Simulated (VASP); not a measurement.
Set up this calculation in VASP 6.6.1, as the native input.

| Item | Value |
| --- | --- |
| Task | single point |
| Functional | HSE06 |
| Potentials or basis | VASP PAW PBE potentials, release 64 (Pd, Sb) |
| Cutoff | 400 eV |
| k mesh | 6 × 6 × 6 |
| Occupations | gaussian, width 0.05 eV |
| Spin | no spin polarisation |
| Dipole correction | no |
| Grid for exact exchange (PRECFOCK) | Normal |
| Further INCAR settings | ALGO = Normal; EDIFF = 1e-06; NBANDS = 14 |
| Share of exact exchange | 0.25 |
| Screening parameter | 0.2079 1/Å |

Crystal: SbPd.

```
Pd Sb
1.0
     0.00000    2.77670    2.77670
     2.77670    0.00000    2.77670
     2.77670    2.77670    0.00000
Pd Sb
1 1
Direct
  0.50000 0.50000 0.50000
  0.00000 0.00000 0.00000
```

The input as run:

POSCAR

```
SbPd
1.0
    0.0000000000      2.7767012551      2.7767012551
    2.7767012551      0.0000000000      2.7767012551
    2.7767012551      2.7767012551      0.0000000000
Pd Sb
1 1
Direct
    0.5000000000      0.5000000000      0.5000000000
    0.0000000000      0.0000000000      0.0000000000
```

INCAR.step1

```
PREC     = Accurate       # precision mode
ENCUT    = 400            # plane-wave cutoff, eV
EDIFF    = 1E-5           # SCF threshold, eV
ISMEAR   = 0              # smearing method
SIGMA    = 0.05           # smearing width, eV
LREAL    = False          # projectors in reciprocal space
LASPH    = True           # aspherical terms in the spheres
NELM     = 120            # most SCF steps
ALGO     = Normal         # electronic algorithm
ISIF     = 2              # what is computed and relaxed
LWAVE    = True           # write WAVECAR
LCHARG   = False          # write CHGCAR
GGA      = PE             # functional
NBANDS   = 14             # bands
GGA_COMPAT= False
```

INCAR.step2

```
PREC     = Accurate       # precision mode
ENCUT    = 400            # plane-wave cutoff, eV
EDIFF    = 1E-6           # SCF threshold, eV
ISMEAR   = 0              # smearing method
SIGMA    = 0.05           # smearing width, eV
LREAL    = False          # projectors in reciprocal space
LASPH    = True           # aspherical terms in the spheres
NELM     = 120            # most SCF steps
ALGO     = Normal         # electronic algorithm
ISIF     = 2              # what is computed and relaxed
LWAVE    = False          # write WAVECAR
LCHARG   = False          # write CHGCAR
GGA      = PE             # functional
LHFCALC  = True           # exact exchange
HFSCREEN = 0.2079         # screening, 1/A
PRECFOCK = Normal       
ISTART   = 1            
NBANDS   = 14             # bands
GGA_COMPAT= False
```

KPOINTS

```
Automatic mesh
0
Gamma
  6 6 6
```

Potentials or basis: VASP PAW PBE potentials, release 64 (Pd, Sb).

The run is started by

```sh
$ cat potpaw_PBE.64/Pd/POTCAR potpaw_PBE.64/Sb/POTCAR > POTCAR
$ cp INCAR.step1 INCAR
$ mpirun -np 1 vasp_std > vasp.out
$ cp INCAR.step2 INCAR
$ mpirun -np 1 vasp_std > vasp.out
```

Results of the run:

The pressure is -3.7 GPa and the band gap on the k mesh is zero (an odd number of electrons rules out a gap without spin polarisation).

Caveat: the cell stands under tension; the PAW data sets were made with another functional, which shifts forces and pressure a little; spin-orbit coupling is left out, which moves the levels of the heavy elements; an odd number of electrons without spin polarisation forces a metal; a magnetic or distorted state may lie lower.

Wall time 25 min on 1 thread of AMD EPYC 7R13 Processor (Zen 3), with other jobs on the host, peak memory 0.25 GiB.
